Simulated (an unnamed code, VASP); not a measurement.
## Two plane-wave programs on Ge5F

INCAR

```
PREC = Accurate
ENCUT = 600
EDIFF = 1E-6
ISMEAR = 0
SIGMA = 0.1
LREAL = False
LASPH = True
NELM = 60
ALGO = Normal
ISIF = 3
LWAVE = False
LCHARG = False
GGA = PE
IBRION = 2
NSW = 100
EDIFFG = -0.01
```

Contents of KPOINTS:

```
regular mesh
0
Gamma
  8 8 8
```

Contents of POSCAR:

```
Ge5F
1.0
    0.0000000000      3.8452383578      3.8452383578
    3.8452383578      0.0000000000      3.8452383578
    3.8452383578      3.8452383578      0.0000000000
Ge F
5 1
Direct
    0.2500000000      0.2500000000      0.2500000000
    0.6254507522      0.6254507522      0.6254507522
    0.1236477433      0.6254507522      0.6254507522
    0.6254507522      0.1236477433      0.6254507522
    0.6254507522      0.6254507522      0.1236477433
    0.0000000000      0.0000000000      0.0000000000
```

Input for the unnamed code:

```yaml
crystal:
  lattice:
    - [0.0, 3.8452383578, 3.8452383578]
    - [3.8452383578, 0.0, 3.8452383578]
    - [3.8452383578, 3.8452383578, 0.0]
  atoms:
    - { symbol: Ge, position: [0.25, 0.25, 0.25] }
    - { symbol: Ge, position: [0.6254507522, 0.6254507522, 0.6254507522] }
    - { symbol: Ge, position: [0.1236477433, 0.6254507522, 0.6254507522] }
    - { symbol: Ge, position: [0.6254507522, 0.1236477433, 0.6254507522] }
    - { symbol: Ge, position: [0.6254507522, 0.6254507522, 0.1236477433] }
    - { symbol: F, position: [0.0, 0.0, 0.0] }
basis:
  ecutwfc: 420
kpoints:
  mp_grid: { grid: [8, 8, 8] }
hamiltonian:
  xc: pbe
scf:
  occupations: { method: gaussian, width: 0.1 }
output:
  forces: true
  stress: true
  eigenvalues: true
relax:
  adjacent_minimum: "off"
  f_tol: 0.01
  max_steps: 80
  cell: { stress_tol: 0.05 }
```

Change from the starting cell: species swapped into the ZrCu5 type (F-43m, No. 216).

Alike in both runs: task relaxation of cell and atoms; functional PBE; k mesh 8 × 8 × 8; occupations gaussian, width 0.1 eV; no spin polarisation.

|  | VASP | unnamed code |
| --- | --- | --- |
| version | VASP 6.6.1 | unnamed code |
| potentials or method | VASP PAW PBE potentials, release 64 (Ge_d, F) | scalar-relativistic, plane waves, PAW |
| plane-wave cutoff (eV) | 600 | 420 |
| valence electrons in the cell | 77 | 77 |

|  | VASP | unnamed code | unnamed code less VASP |
| --- | --- | --- | --- |
| gap on the k mesh at the Fermi level, each at its own relaxed structure (eV) | none | none | - |
| relaxed volume (Å³/atom) | 18.98 | 18.99 | +0.014 |
| relaxed length of the cell vector where the two differ most in proportion (Å) | 5.441 | 5.442 | +0.0013 |

A gap of «none» marks a metal or a gap that the smearing closes.

Cost of the runs:

|  | unnamed code | VASP |
| --- | --- | --- |
| wall time | 31 s | not given |
| run on | 1 thread | 1 core |
| processor | Intel Xeon Platinum 8488C (Sapphire Rapids) | Intel Xeon 6975P-C (Granite Rapids) |
| launch command | `dft run input.yaml --threads 1 --pin off --max-ram 2560MiB --backend cpu --events-out ev --progress --plain --runs-dir out` | `mpirun -np 1 vasp_std > vasp.out` |

Each run was timed once on a shared host, so it is rough. The unnamed code's time covers its whole relaxation, of 3 steps. The unnamed code was a development build.
